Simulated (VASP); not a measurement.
# Hf: single point with LDA

The system is Hf.

```
Hf
1.0
     0.00000    3.11149    3.11149
     3.11149    0.00000    3.11149
     3.11149    3.11149    0.00000
Hf
2
Direct
  0.87500 0.87500 0.87500
  0.12500 0.12500 0.12500
```

This isn't the form of Hf at room conditions, which is hcp.

- Program: VASP 6.6.1
- Task: single point
- Functional: LDA
- Potentials or basis: VASP PAW LDA potentials, release 64 (Hf_pv)
- Cutoff: 400 eV
- k mesh: 11 × 11 × 11
- Occupations: fermi-dirac, width 0.05 eV
- Spin: no spin polarisation
- Dipole correction: no
- k mesh for the DOS: 17 × 17 × 17
- Occupations for the DOS: tetrahedron
- Further INCAR settings: ALGO = Normal; EDIFF = 1e-06; NBANDS = 17

| Item | Value |
| --- | --- |
| Valence electrons inside the program's atomic spheres | Hf 8.43 |

Levels at points of the mesh, in eV from the Fermi level:
```
           k point  band 6  band 7  band 8  band 9  band 10  band 11  band 12  band 13  band 14  band 15
(0.00, 0.00, 0.00)  -29.95   -5.42   -0.64   -0.64     0.14     0.14     0.14     2.29     2.29     2.29
```

Wall time 80 s on 1 thread of Intel Xeon 8481C, with other jobs on the host, peak memory 0.21 GiB.

Caveat: spin-orbit coupling is left out, which moves the levels of the heavy elements.
